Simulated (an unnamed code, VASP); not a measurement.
**Al in VASP and in the unnamed code**

Contents of INCAR:

```
ALGO = Normal
EDIFF = 1E-6
ENCUT = 520
GGA = CA
ISIF = 2
ISMEAR = -1
LASPH = T
LCHARG = F
LREAL = F
LWAVE = F
NBANDS = 8
NELM = 80
PREC = Accurate
SIGMA = 0.1
```

Contents of KPOINTS:

```
k-points
0
Gamma
  8 8 8
```

File POSCAR:

```
Al
1.0
    0.0000000000      1.9916090303      1.9916090303
    1.9916090303      0.0000000000      1.9916090303
    1.9916090303      1.9916090303      0.0000000000
Al
1
Direct
    0.0000000000      0.0000000000      0.0000000000
```

Input for the unnamed code:

```yaml
crystal:
  lattice:
    - [0.0, 1.9916090303, 1.9916090303]
    - [1.9916090303, 0.0, 1.9916090303]
    - [1.9916090303, 1.9916090303, 0.0]
  atoms:
    - { symbol: Al, position: [0.0, 0.0, 0.0] }
hamiltonian:
  xc: lda
  pseudopotentials:
    kind: paw
    paw:
      Al: "pseudopotentials/Al.paw"
basis:
  ecutwfc: 420
  fft_grid_basis: typed
kpoints:
  mp_grid: { grid: [8, 8, 8], shift: [0, 0, 0] }
magnetization:
  spin_polarized: false
scf:
  occupations: { method: fermi_dirac, width: 0.1 }
  lower_state_search: "off"
output:
  stress: true
  write_density: true
  write_potential: true
  elf: true
  volumetric_format: npy
```

Alike in both runs: task single point; functional LDA; k mesh 8 × 8 × 8; occupations fermi-dirac, width 0.1 eV; no spin polarisation.

|  | VASP | unnamed code |
| --- | --- | --- |
| version | VASP 6.6.1 | unnamed code |
| potentials or method | VASP PAW LDA potentials, release 64 (Al), cutoff 520 eV | plane waves (420 eV) with PAW, scalar-relativistic |
| valence electrons in the cell | 3 | 3 |

|  | VASP | unnamed code | unnamed code less VASP |
| --- | --- | --- | --- |
| pressure (GPa) | 0.3 | 0.2 | -0.08 |

LDA's correlation is that of Perdew and Zunger in VASP and of Perdew and Wang (1992) in the unnamed code.

Cost of the runs:

|  | VASP | unnamed code |
| --- | --- | --- |
| wall time | not given | 0.32 s |
| run on | 1 core | 2 threads |
| processor | Intel Xeon 6975P-C | Arm Neoverse V1 |
| launch command | `mpirun -np 1 vasp_std > vasp.out` | `dft run input.yaml --threads 2 --pin off --max-ram 5120MiB --backend cpu --events-out ev --progress --plain --runs-dir out` |

Each run was timed once on a host shared with other jobs, which can slow it. A time includes anything else that the run computed. The unnamed code was a development build.
